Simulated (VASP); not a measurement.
# YbHRh3 (Pm-3m) in VASP: single point with PBE

Aim: the single point of YbHRh3 with PBE.

Program: VASP 6.6.1. These are calculated values, not measurements. Logs are shortened: lines on timing, memory, paths and dates and some standing lists are left out, and cuts for length are marked.

## 1. The cell of the first run

It takes space group Pm-3m (No. 221, cubic). Conventional cell: a = 4.930 Å, b = 4.930 Å, c = 4.930 Å, α = 90.00°, β = 90.00°, γ = 90.00°. Yb (site symmetry m-3m) has 6 Rh at 2.47 Å within 3.3 Å. Within 4.6 Å of H (site symmetry m-3m) lie 12 Rh at 3.49 Å and 8 Yb at 4.27 Å. Rh (site symmetry 4/mmm) has 2 Yb at 2.47 Å within 3.3 Å.

## 2. Single point, PBE, collinear spin, ferromagnetic start

File INCAR:

```
PREC = Accurate
ENCUT = 520
EDIFF = 1E-7
ISMEAR = 0
SIGMA = 0.1
LREAL = F
LASPH = T
NELM = 150
ALGO = Normal
ISIF = 2
LWAVE = F
LCHARG = F
ISPIN = 2
MAGMOM = 0.62 0.53 0.92 0.92 0.92
LORBIT = 11
LMAXMIX = 6
GGA = PE
NBANDS = 47
```

File KPOINTS:

```
Automatic mesh
0
Gamma
  8 8 8
```

File POSCAR:

```
YbHRh3
1.0
    4.9302035550      0.0000000000      0.0000000000
    0.0000000000      4.9302035550      0.0000000000
    0.0000000000      0.0000000000      4.9302035550
Yb H Rh
1 1 3
Direct
    0.0000000000      0.0000000000      0.0000000000
    0.5000000000      0.5000000000      0.5000000000
    0.5000000000      0.0000000000      0.0000000000
    0.0000000000      0.5000000000      0.0000000000
    0.0000000000      0.0000000000      0.5000000000
```

Potentials or basis: VASP PAW PBE potentials, release 64 (Yb, H, Rh_pv).

Command:

```bash
$ cat potpaw_PBE.64/Yb/POTCAR potpaw_PBE.64/H/POTCAR potpaw_PBE.64/Rh_pv/POTCAR > POTCAR
$ mpirun -np 1 vasp_std > vasp.out
```

OUTCAR:

```text
PREC = Accurate
   ENCUT = 520
   EDIFF = 1E-7
   ISMEAR = 0
   LREAL = F
   LASPH = T
   NELM = 150
   ISIF = 2
   ISPIN = 2
   LORBIT = 11
   GGA = PE

 ion  position               nearest neighbor table
   1  0.000  0.000  0.000-   3 2.47   4 2.47   5 2.47   5 2.47   4 2.47   3 2.47
   2  0.500  0.500  0.500-
   3  0.500  0.000  0.000-   1 2.47   1 2.47
   4  0.000  0.500  0.000-   1 2.47   1 2.47
   5  0.000  0.000  0.500-   1 2.47   1 2.47

  LATTYP: Found a simple cubic cell.
 ALAT       =     4.9302035550

  Lattice vectors:

 A1 = (   4.9302035550,   0.0000000000,   0.0000000000)
 A2 = (   0.0000000000,   4.9302035550,   0.0000000000)
 A3 = (   0.0000000000,   0.0000000000,   4.9302035550)

Analysis of symmetry for initial positions (statically):
=====================================================================
 Subroutine PRICEL returns:
 Original cell was already a primitive cell.

 Routine SETGRP: Setting up the symmetry group for a
 simple cubic supercell.

 Subroutine GETGRP returns: Found 48 space group operations
 (whereof 48 operations were pure point group operations)
 out of a pool of 48 trial point group operations.

The static configuration has the point symmetry O_h .

Analysis of symmetry for dynamics (positions and initial velocities):
=====================================================================
 Subroutine PRICEL returns:
 Original cell was already a primitive cell.

 Routine SETGRP: Setting up the symmetry group for a
 simple cubic supercell.

 Subroutine GETGRP returns: Found 48 space group operations
 (whereof 48 operations were pure point group operations)
 out of a pool of 48 trial point group operations.

The dynamic configuration has the point symmetry O_h .

Analysis of structural, dynamic, and magnetic symmetry:
=====================================================================
 Subroutine PRICEL returns:
 Original cell was already a primitive cell.

 Routine SETGRP: Setting up the symmetry group for a
 simple cubic supercell.

 Subroutine GETGRP returns: Found 48 space group operations
 (whereof 48 operations were pure point group operations)
[... 135 lines left out ...]
   AEXX    =    0.0000 exact exchange contribution
   IVDW    =     0    specifies the selected vdW correction
   LEPSILON=     F    determine dielectric tensor
   LRPA    =     F    only Hartree local field effects (RPA)
 spin polarized calculation
 Gauss-broadening in eV      SIGMA  =   0.10
  energy-cutoff  :      520.00
  volume of cell :      119.84
 maximum number of plane-waves:      3248
 NGX is ok and might be reduce to    40
   NGX = 19   NGY = 19   NGZ = 19

 number of electron      69.9999990 magnetization       3.7757584

 Free energy of the ion-electron system (eV)
  ---------------------------------------------------
  ext. energy  EPLUGINS =         0.00000000
  ---------------------------------------------------
  free energy    TOTEN  =       -18.72292451 eV

  energy without entropy =      -18.64918511  energy(sigma->0) =      -18.68605481

 E-fermi :   1.8927     XC(G=0):  -9.5156

 val. band max:        1.8915738534   @ k =   0.5000   0.2500   0.2500
 cond. band min:       1.8949116978   @ k =   0.1250   0.0000   0.0000
 fundamental gap:      0.0033378444
 Fermi energy:         1.8927031075

 spin component 1

 k-point     1 :       0.0000    0.0000    0.0000
  band No.  band energies     occupation
      1     -49.3418      1.00000
      2     -43.8576      1.00000
      3     -43.8576      1.00000
      4     -43.8576      1.00000
      5     -43.5726      1.00000
      6     -43.5726      1.00000
[... 1189 lines left out ...]
     46       9.6264      0.00000
     47      10.2201      0.00000

 [... further k-points ...]

 spin component 2

 k-point     1 :       0.0000    0.0000    0.0000
  band No.  band energies     occupation
      1     -49.1251      1.00000
      2     -43.2807      1.00000
      3     -43.2807      1.00000
      4     -43.2807      1.00000
      5     -42.8038      1.00000
      6     -42.8038      1.00000
[... 1189 lines left out ...]
     46       9.7341      0.00000
     47      10.4144      0.00000

 [... further k-points ...]

------------------------ aborting loop because EDIFF is reached ----------------------------------------

  FORCE on cell =-STRESS in cart. coord.  units (eV):
  Direction    XX          YY          ZZ          XY          YZ          ZX
  --------------------------------------------------------------------------------------
  -------------------------------------------------------------------------------------
  Total        0.3723977      0.3723977      0.3723977     -0.0000000      0.0000000     -0.0000000
  in kB        4.9787811      4.9787811      4.9787811     -0.0000000      0.0000000     -0.0000000
  external PRESSURE =       4.9787811 kB  Pullay stress =       0.0000000 kB

 VOLUME and BASIS-vectors are now :
 -----------------------------------------------------------------------------
  energy-cutoff  :      520.00
  volume of cell :      119.84
      direct lattice vectors                 reciprocal lattice vectors
     4.930203555  0.000000000  0.000000000     0.202831382  0.000000000  0.000000000
     0.000000000  4.930203555  0.000000000     0.000000000  0.202831382  0.000000000
     0.000000000  0.000000000  4.930203555     0.000000000  0.000000000  0.202831382

 POSITION                                       TOTAL-FORCE (eV/Angst)
 -----------------------------------------------------------------------------------
      0.00000      0.00000      0.00000         0.000000      0.000000      0.000000
      2.46510      2.46510      2.46510         0.000000      0.000000      0.000000
      2.46510      0.00000      0.00000         0.000000      0.000000      0.000000
      0.00000      2.46510      0.00000         0.000000      0.000000      0.000000
      0.00000      0.00000      2.46510         0.000000      0.000000      0.000000
 -----------------------------------------------------------------------------------
    total drift:                               -0.000000      0.000000     -0.000000

  FREE ENERGIE OF THE ION-ELECTRON SYSTEM (eV)
  ---------------------------------------------------
  free  energy   TOTEN  =       -18.7229245136 eV

  energy  without entropy=      -18.6491851062  energy(sigma->0) =      -18.68605481

 total charge

# of ion       s       p       d       f       tot
--------------------------------------------------
    1        2.311   6.118   1.026  13.410  22.864
    2        0.352   0.001   0.000   0.000   0.353
    3        0.254   6.055   7.389   0.000  13.698
    4        0.254   6.055   7.389   0.000  13.698
    5        0.254   6.055   7.389   0.000  13.698
--------------------------------------------------
tot          3.424  24.285  23.191  13.410  64.310

 magnetization (x)

# of ion       s       p       d       f       tot
--------------------------------------------------
    1        0.005  -0.012  -0.077   0.579   0.495
    2        0.212   0.000   0.000   0.000   0.212
    3        0.003  -0.002   0.931   0.000   0.931
    4        0.003  -0.002   0.931   0.000   0.931
    5        0.003  -0.002   0.931   0.000   0.931
--------------------------------------------------
tot          0.226  -0.019   2.715   0.579   3.501
```

It took 20 min on 1 thread of Intel Xeon Platinum 8259CL at 2.50GHz (Skylake/Cascade Lake), shared host; peak memory 0.5 GiB.

Results:

```yaml
Free_energy: -18.7229 eV
Pressure: 0.5 GPa
Net_moment: 3.78 μB per cell
Site_moments: Yb +0.49; H +0.21; Rh +0.93 μB
Valence_electrons_inside_the_program's_atomic_spheres: Yb 22.86; H 0.35; Rh 13.70
```

Levels at points of the mesh, in eV from the Fermi level:
Spin up:
| k point | band 35 | band 36 | band 37 | band 38 | band 39 | band 40 |
| --- | --- | --- | --- | --- | --- | --- |
| (0.00, 0.00, 0.00) | -0.54 | -0.30 | 0.26 | 2.99 | 2.99 | 3.50 |
| (0.50, 0.00, 0.00) | -0.67 | -0.54 | -0.27 | 1.32 | 2.98 | 4.36 |
| (0.50, 0.50, 0.00) | -0.40 | -0.40 | -0.29 | 1.34 | 1.34 | 2.07 |
| (0.50, 0.50, 0.50) | -0.30 | -0.27 | 1.01 | 1.01 | 1.01 | 1.24 |
Spin down:
| k point | band 30 | band 31 | band 32 | band 33 | band 34 | band 35 | band 36 | band 37 | band 38 | band 39 |
| --- | --- | --- | --- | --- | --- | --- | --- | --- | --- | --- |
| (0.00, 0.00, 0.00) | -0.13 | -0.13 | -0.13 | 0.05 | 0.05 | 0.05 | 0.46 | 2.14 | 3.39 | 3.39 |
| (0.50, 0.00, 0.00) | -0.17 | -0.17 | -0.15 | -0.15 | -0.13 | 0.01 | 0.05 | 0.33 | 2.62 | 3.36 |
| (0.50, 0.50, 0.00) | -0.27 | -0.27 | -0.06 | 0.11 | 0.13 | 0.17 | 0.17 | 0.65 | 1.67 | 1.67 |
| (0.50, 0.50, 0.50) | 0.24 | 0.24 | 0.24 | 0.34 | 0.34 | 0.34 | 1.02 | 1.02 | 1.02 | 1.22 |

Caveat: spin-orbit coupling is left out, which moves the levels of the heavy elements; without U or exact exchange the f levels are misplaced, which can close gaps and shift moments and volumes. The state reached can hang on the start; a lower one may exist.
